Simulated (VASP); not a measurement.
Runs of VASP 6.6.1 on ZrC. The structure is that of space group Fm-3m (No. 225), or close to it. The cells are those of the table. The cell was generated, and may not be a known phase.

```csv
task,cell,k mesh,smearing,gap on the mesh (eV),pressure (GPa)
single point,"a = 3.329 Å, angles 60.0°, 2 atoms",7 × 7 × 7,gaussian 0.2 eV,none,0.3
relaxation of cell and atoms,"relaxed from a = 3.597 Å, angles 60.0°, 2 atoms",7 × 7 × 7,gaussian 0.2 eV,none,0.0
single point,"a = 3.191 Å, angles 60.0°, 2 atoms",16 × 16 × 16,gaussian 0.1 eV,none,37.0
single point,"a = 3.437 Å, angles 60.0°, 2 atoms",16 × 16 × 16,gaussian 0.1 eV,none,(a)
single point,"a = 3.296 Å, angles 60.0°, 2 atoms",16 × 16 × 16,gaussian 0.1 eV,none,(b)
single point,"a = 3.329 Å, angles 60.0°, 2 atoms",8 × 8 × 8,gaussian 0.2 eV,none,0.4
```

Alike in all rows: level PBE; potentials or basis VASP PAW PBE potentials, release 64 (Zr_sv, C); no spin polarisation; cutoff (eV) 600.

Task: Estimate the missing entries.

Result: (a) -17.3; (b) 7.4.

Caveats: the cell stands under pressure (at least some runs); the cell stands under tension (at least some runs).

A k mesh can miss the band edges, and the runs leave out spin-orbit coupling on Zr.

A gap of «none» marks levels without a gap at the run's occupations.

Wall times with 2 atoms in the input: PBE cell relaxation, 54 s; PBE single point (5 runs), 19 to 92 s each. They ran on one MPI rank of Intel Xeon (Emerald Rapids) or Intel Xeon 8481C. Launch command: `mpirun -np 1 vasp_std > vasp.out`. This isn't a like-for-like benchmark. The hosts were shared with other jobs.
